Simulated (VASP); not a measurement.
Wanted: the native input for a VASP 6.6.1 run.

```
Task                               : single point
Functional                         : HSE06
Potentials or basis                : VASP PAW PBE potentials, release 64 (Ga_d, N)
Cutoff                             : 520 eV
k mesh                             : 6 × 6 × 4
Occupations                        : fermi-dirac, width 0.02 eV
Spin                               : no spin polarisation
Dipole correction                  : no
Grid for exact exchange (PRECFOCK) : Normal
Further INCAR settings             : ALGO = Normal; EDIFF = 1e-06; NBANDS = 26
Share of exact exchange            : 0.25
Screening parameter                : 0.2079 1/Å
```

The system is GaN.

```xyz
4
Lattice="2.9581 0.0000 0.0000 -1.4791 2.5618 0.0000 0.0000 0.0000 5.0323" Properties=species:S:1:pos:R:3 pbc="T T T"
Ga    0.0000    0.0000    0.0000
Ga    0.0000    0.0000    2.5162
N     0.0000    1.7079    1.2581
N     1.4791    0.8539    3.7743
```

The input as run:

POSCAR

```
GaN
1.0
    2.9581088407      0.0000000000      0.0000000000
   -1.4790544203      2.5617974032      0.0000000000
    0.0000000000      0.0000000000      5.0323360285
Ga N
2 2
Direct
    0.0000000000      0.0000000000      0.0000000000
    0.0000000000      0.0000000000      0.5000000000
    0.3333333333      0.6666666667      0.2500000000
    0.6666666667      0.3333333333      0.7500000000
```

INCAR.step1

```
PREC = Accurate
ENCUT = 520
EDIFF = 1E-5
ISMEAR = -1
SIGMA = 0.02
LREAL = False
LASPH = True
NELM = 80
ALGO = Normal
ISIF = 2
LWAVE = True
LCHARG = False
GGA = PE
NBANDS = 26
KPAR = 4
```

INCAR.step2

```
PREC = Accurate
ENCUT = 520
EDIFF = 1E-6
ISMEAR = -1
SIGMA = 0.02
LREAL = False
LASPH = True
NELM = 80
ALGO = Normal
ISIF = 2
LWAVE = False
LCHARG = False
GGA = PE
LHFCALC = True
HFSCREEN = 0.2079
PRECFOCK = Normal
ISTART = 1
NBANDS = 26
KPAR = 4
```

KPOINTS

```
Automatic mesh
0
Gamma
  6 6 4
```

Potentials or basis: VASP PAW PBE potentials, release 64 (Ga_d, N).

Run with:

```console
$ cat potpaw_PBE.64/Ga_d/POTCAR potpaw_PBE.64/N/POTCAR > POTCAR
$ cp INCAR.step1 INCAR
$ mpirun -np 4 vasp_std > vasp.out
$ cp INCAR.step2 INCAR
$ mpirun -np 4 vasp_std > vasp.out
```

It gave:

The pressure is 1.0 GPa. The band gap on the k mesh is 2.68 eV (least direct gap 3.14 eV).

Caveat: the PAW data sets were made with another functional, which shifts forces and pressure a little.

Wall time 41 min on 4 MPI ranks on Intel(R) Xeon(R) Platinum 8488C (Sapphire Rapids) (shared host), peak memory 0.27 GiB a rank.
